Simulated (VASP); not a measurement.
# Ti3AlB3 (R-3m) in VASP: a series of runs

Ti3AlB3 is run at these levels: PBE; tasks: single point.

Everything below comes from runs of VASP 6.6.1. Logs are shortened: lines on timing, memory, paths and dates and some standing lists are left out, and cuts for length are marked.

**1. The cell of the first run**

Symmetry: R-3m, No. 166, trigonal system. Conventional cell: a = 7.026 Å, b = 7.026 Å, c = 7.295 Å, α = 90.00°, β = 90.00°, γ = 120.00°. Within 2.7 Å of Ti (site symmetry 2/m) lie 4 B at 2.07 to 2.36 Å. Al (site symmetry -3m) has 2 B at 2.01 Å within 2.7 Å. Within 2.2 Å of B (site symmetry 3m) lie 1 B at 1.63 Å and 1 Al at 2.01 Å and 3 Ti at 2.07 Å. B (site symmetry -3m) has 2 B at 1.63 Å within 2.2 Å.

The cell was generated, and may not be a known phase.

**2. Single point, PBE**

INCAR reads:

```
  PREC = Accurate
  ENCUT = 500
  EDIFF = 1E-6
  ISMEAR = 0
  SIGMA = 0.2
  LREAL = False
  LASPH = True
  NELM = 120
  ALGO = Normal
  ISIF = 2
  LWAVE = False
  LCHARG = False
  GGA = PE
  NBANDS = 33
  GGA_COMPAT = False
```

KPOINTS reads:

```
Automatic mesh
0
Gamma
  4 4 4
```

POSCAR reads:

```
Ti3AlB3
1.0
    3.5131094043      2.0282946615      2.4315166719
   -3.5131094043      2.0282946615      2.4315166719
    0.0000000000     -4.0565893193      2.4315166749
Ti Al B
3 1 3
Direct
    0.0000000000      0.0000000000      0.5000000000
    0.5000000000      0.0000000000      0.0000000000
    0.0000000000      0.5000000000      0.0000000000
    0.5000000000      0.5000000000      0.5000000000
    0.7760583607      0.7760583607      0.7760583607
    0.2239416393      0.2239416393      0.2239416393
    0.0000000000      0.0000000000      0.0000000000
```

Potentials or basis: VASP PAW PBE potentials, release 64 (Ti_sv, Al, B).

Run with:

```bash
> cat potpaw_PBE.64/Ti_sv/POTCAR potpaw_PBE.64/Al/POTCAR potpaw_PBE.64/B/POTCAR > POTCAR
> mpirun -np 1 vasp_std > vasp.out
```

OUTCAR:

```text
PREC = Accurate
   ENCUT = 500
   EDIFF = 1E-6
   ISMEAR = 0
   LREAL = False
   LASPH = True
   NELM = 120
   ISIF = 2
   GGA = PE

 ion  position               nearest neighbor table
   1  0.000  0.000  0.500-   5 2.07   6 2.07   7 2.36   7 2.36
   2  0.500  0.000  0.000-   5 2.07   6 2.07   7 2.36   7 2.36
   3  0.000  0.500  0.000-   5 2.07   6 2.07   7 2.36   7 2.36
   4  0.500  0.500  0.500-   5 2.01   6 2.01
   5  0.776  0.776  0.776-   7 1.63   4 2.01   2 2.07   3 2.07   1 2.07
   6  0.224  0.224  0.224-   7 1.63   4 2.01   2 2.07   3 2.07   1 2.07
   7  0.000  0.000  0.000-   5 1.63   6 1.63   1 2.36   1 2.36   3 2.36   2 2.36   3 2.36   2 2.36

  LATTYP: Found a trigonal (rhomboedric) cell.
 ALAT       =     4.7295021140
 COS(alpha) =    -0.1035258151

  Lattice vectors:

 A1 = (   3.5131094043,   2.0282946615,   2.4315166719)
 A2 = (  -3.5131094043,   2.0282946615,   2.4315166719)
 A3 = (   0.0000000000,  -4.0565893193,   2.4315166749)

Analysis of symmetry for initial positions (statically):
=====================================================================
 Subroutine PRICEL returns:
 Original cell was already a primitive cell.

 Routine SETGRP: Setting up the symmetry group for a
 trigonal (rhombohedral) supercell.

 Subroutine GETGRP returns: Found 12 space group operations
 (whereof 12 operations were pure point group operations)
 out of a pool of 12 trial point group operations.

The static configuration has the point symmetry D_3d.

Analysis of symmetry for dynamics (positions and initial velocities):
=====================================================================
 Subroutine PRICEL returns:
 Original cell was already a primitive cell.

 Routine SETGRP: Setting up the symmetry group for a
 trigonal (rhombohedral) supercell.

 Subroutine GETGRP returns: Found 12 space group operations
 (whereof 12 operations were pure point group operations)
 out of a pool of 12 trial point group operations.

The dynamic configuration has the point symmetry D_3d.

 Subroutine INISYM returns: Found 12 space group operations
 (whereof 12 operations are pure point group operations),
 and found     1 'primitive' translations

----------------------------------------------------------------------------------------

                                     Primitive cell

  volume of cell :     103.9564

  direct lattice vectors                    reciprocal lattice vectors
[... 89 lines left out ...]
   IBRION =     -1    ionic relax: 0-MD 1-quasi-New 2-CG
   NFREE  =      0    steps in history (QN), initial steepest desc. (CG)
   ISIF   =      2    stress and relaxation
   ISYM   =      2    0-nonsym 1-usesym 2-fastsym
   POTIM  = 0.5000    time-step for ionic-motion
   TEBEG  =    0.0;   TEEND  =   0.0 temperature during run
   PSTRESS=    0.0 pullay stress
   NELECT =      48.0000    total number of electrons
   NUPDOWN=      -1.0000    fix difference up-down
   EMIN   =  10.00;   EMAX   =-10.00  energy-range for DOS
   EFERMI =   0.00;   METHOD = LEGACY
   ISMEAR =     0;   SIGMA  =   0.20  broadening in eV -4-tet -1-fermi 0-gaus
   EFERMI_NEDOS =   21; number of points for ismear=-14 and -15
   IALGO  =     38    algorithm
   IMIX   =      4    mixing-type and parameters
     AMIX     =   0.40;   BMIX     =  1.00
     AMIX_MAG =   1.60;   BMIX_MAG =  1.00
  volume/ion in A,a.u.               =      14.85       100.22
  Fermi-wavevector in a.u.,A,eV,Ry     =   1.265333  2.391133 21.783847  1.601068
  Thomas-Fermi vector in A             =   2.398592
   LORBIT       =      0    0 simple, 1 ext, 2 COOP (PROOUT), +10 PAW based schemes
   GGA     = PE    functional components
   LHFCALC =     F    Hartree Fock is set to
   AEXX    =    0.0000 exact exchange contribution
   IVDW    =     0    specifies the selected vdW correction
   LEPSILON=     F    determine dielectric tensor
   LRPA    =     F    only Hartree local field effects (RPA)
 non-spin polarized calculation
 Gauss-broadening in eV      SIGMA  =   0.20
  energy-cutoff  :      500.00
  volume of cell :      103.96
 maximum number of plane-waves:      2658
 NGX is ok and might be reduce to    36

 number of electron      48.0000007 magnetization

 Free energy of the ion-electron system (eV)
  ---------------------------------------------------
  ext. energy  EPLUGINS =         0.00000000
  ---------------------------------------------------
  free energy    TOTEN  =       -46.08893615 eV

  energy without entropy =      -45.97917219  energy(sigma->0) =      -46.03405417

 E-fermi :   6.1957     XC(G=0): -10.5014

 val. band max:        6.1700672056   @ k =  -0.2500   0.2500   0.0000
 cond. band min:       6.1967709031   @ k =   0.5000   0.5000   0.5000
 fundamental gap:      0.0267036976
 Fermi energy:         6.1957000783

 k-point     1 :       0.0000    0.0000    0.0000
  band No.  band energies     occupation
      1     -50.6861      2.00000
      2     -50.6579      2.00000
      3     -50.6579      2.00000
      4     -27.1077      2.00000
      5     -27.1077      2.00000
      6     -27.1029      2.00000
[... 457 lines left out ...]
     32       8.3775      0.00000
     33       9.3718      0.00000

------------------------ aborting loop because EDIFF is reached ----------------------------------------

  FORCE on cell =-STRESS in cart. coord.  units (eV):
  Direction    XX          YY          ZZ          XY          YZ          ZX
  --------------------------------------------------------------------------------------
  -------------------------------------------------------------------------------------
  Total        0.3101112      0.3101112     -0.1739094      0.0000000     -0.0000000      0.0000000
  in kB        4.7794378      4.7794378     -2.6802946      0.0000000     -0.0000000      0.0000000
  external PRESSURE =       2.2928604 kB  Pullay stress =       0.0000000 kB

 VOLUME and BASIS-vectors are now :
 -----------------------------------------------------------------------------
  energy-cutoff  :      500.00
  volume of cell :      103.96
      direct lattice vectors                 reciprocal lattice vectors
     3.513109404  2.028294661  2.431516672     0.142324062  0.082170835  0.137088648
    -3.513109404  2.028294661  2.431516672    -0.142324062  0.082170835  0.137088648
     0.000000000 -4.056589319  2.431516675     0.000000000 -0.164341671  0.137088648

 POSITION                                       TOTAL-FORCE (eV/Angst)
 -----------------------------------------------------------------------------------
      0.00000     -2.02829      1.21576         0.000000     -0.000000     -0.000000
      1.75655      1.01415      1.21576        -0.000000     -0.000000     -0.000000
     -1.75655      1.01415      1.21576         0.000000     -0.000000     -0.000000
      0.00000      0.00000      3.64728         0.000000     -0.000000     -0.000000
      0.00000      0.00000      5.66100         0.000000      0.000000      0.021040
      0.00000      0.00000      1.63355         0.000000     -0.000000     -0.021040
      0.00000      0.00000      0.00000         0.000000     -0.000000     -0.000000
 -----------------------------------------------------------------------------------
    total drift:                               -0.000000      0.000000     -0.000000

  FREE ENERGIE OF THE ION-ELECTRON SYSTEM (eV)
  ---------------------------------------------------
  free  energy   TOTEN  =       -46.0889361495 eV

  energy  without entropy=      -45.9791721900  energy(sigma->0) =      -46.03405417
```

Wall time 57 s (1 thread of Intel Xeon 8481C, shared host); peak memory 0.22 GiB.

Results:

```yaml
Free_energy: -46.0889 eV
Pressure: 0.2 GPa
Largest_force: 0.021 eV/Å
Band_gap_on_the_k_mesh: zero (bands 24 and 25 overlap by 0.60 eV)
```

Forces in eV/Å, atoms in the order of the input:
```
Ti   0.000  0.000  0.000
Ti   0.000  0.000  0.000
Ti   0.000  0.000  0.000
Al   0.000  0.000  0.000
B    0.000  0.000  0.021
B    0.000  0.000 -0.021
B    0.000  0.000  0.000
```

Stress tensor (GPa, compression positive):
```
 0.48  0.00  0.00
 0.00  0.48  0.00
 0.00  0.00 -0.27
```

**3. Single point, PBE**

This run uses another cell than the first one, of 14.59 Å³/atom.

INCAR reads:

```
SYSTEM = Ti3AlB3
PREC = Accurate
ENCUT = 500
EDIFF = 1E-6
ISMEAR = 0
SIGMA = 0.2
LREAL = .FALSE.
LASPH = .TRUE.
NELM = 120
ALGO = Normal
ISIF = 2
LWAVE = .FALSE.
LCHARG = .FALSE.
GGA = PE
NBANDS = 33
GGA_COMPAT = .FALSE.
```

KPOINTS reads:

```
regular mesh
0
G
  4 4 4
  0 0 0
```

POSCAR reads:

```
Ti3AlB3
1.0
    2.8889809318      1.6679539201      3.5324829967
   -2.8889809318      1.6679539201      3.5324829967
    0.0000000000     -3.3359078359      3.5324829987
Ti Al B
3 1 3
Direct
    0.5000000000      0.0000000000      0.0000000000
    0.0000000000      0.0000000000      0.5000000000
    0.0000000000      0.5000000000      0.0000000000
    0.0000000000      0.0000000000      0.0000000000
    0.0000000000      0.5000000000      0.5000000000
    0.5000000000      0.5000000000      0.0000000000
    0.5000000000      0.0000000000      0.5000000000
```

Potentials or basis: VASP PAW PBE potentials, release 64 (Ti_sv, Al, B).

Run with:

```bash
> cat potpaw_PBE.64/Ti_sv/POTCAR potpaw_PBE.64/Al/POTCAR potpaw_PBE.64/B/POTCAR > POTCAR
> mpirun -np 1 vasp_std > vasp.out
```

Wall time 40 s (1 thread of Intel Xeon 8481C, shared host); peak memory 0.21 GiB.

It converged, with:

```
Free energy            : -41.8415 eV
Pressure               : 0.2 GPa
Band gap on the k mesh : zero (bands 24 and 25 overlap by 0.99 eV)
```

Stress tensor (GPa, compression positive):
```
 0.49  0.00  0.00
 0.00  0.49  0.00
 0.00  0.00 -0.28
```

Levels at points of the mesh, in eV from the Fermi level:
| k point | band 22 | band 23 | band 24 | band 25 | band 26 | band 27 |
| --- | --- | --- | --- | --- | --- | --- |
| (0.00, 0.00, 0.00) | -0.59 | 0.17 | 0.78 | 0.78 | 0.90 | 1.35 |
| (0.50, 0.00, 0.00) | -1.03 | -0.81 | -0.51 | 0.09 | 0.70 | 1.39 |
| (0.50, 0.50, 0.00) | -0.97 | -0.68 | -0.36 | -0.21 | 0.27 | 0.98 |
| (0.50, 0.50, 0.50) | -1.62 | -1.62 | 0.21 | 0.41 | 0.41 | 0.84 |

The gap in the log of VASP goes by the Fermi energy; the results here count the filled bands.